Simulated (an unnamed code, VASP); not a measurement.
Rb4O in VASP and in the unnamed code

```
CELL_PARAMETERS angstrom
-4.21855 4.21855 4.21855
4.21855 -4.21855 4.21855
4.21855 4.21855 -4.21855
ATOMIC_POSITIONS crystal
Rb 0.00000 0.65082 0.00000
Rb 0.34918 0.34918 0.34918
Rb 0.00000 0.00000 0.65082
Rb 0.65082 0.00000 0.00000
O 0.00000 0.00000 0.00000
```

Alike in both runs: functional PBE; k mesh 6 × 6 × 6; occupations gaussian, width 0.1 eV; no spin polarisation.

The unnamed code relaxed the structure, and its values are those at the end. VASP's run is a single point on that final structure, the one shown.

```csv
,VASP,unnamed code
version,VASP 6.6.1,unnamed code
potentials or method,"VASP PAW PBE potentials, release 64 (Rb_sv, O)","scalar-relativistic, plane waves, PAW"
plane-wave cutoff (eV),520,420
valence electrons in the cell,42,42
```

```tsv
	VASP	unnamed code	unnamed code less VASP
gap on the k mesh at the Fermi level (eV)	none	none	-
pressure (GPa)	0.3	0.3	-0.03
rms of the force components (eV/Å)	0.012	0.002	-0.0097
```

A gap of «none» marks a metal or a gap that the smearing closes. The unnamed code's warnings: stress scf threshold loose.

Time and hardware:

- unnamed code: 50 s of wall time on 1 thread of an Arm Neoverse N1, started by `dft run input.yaml --threads 1 --pin off --max-ram 2560MiB --backend cpu --events-out ev --progress --plain --runs-dir out`.

Each time is that of a single run on a shared host, so it is rough. The unnamed code's time covers its whole relaxation, of 3 steps. The unnamed code was a development build.
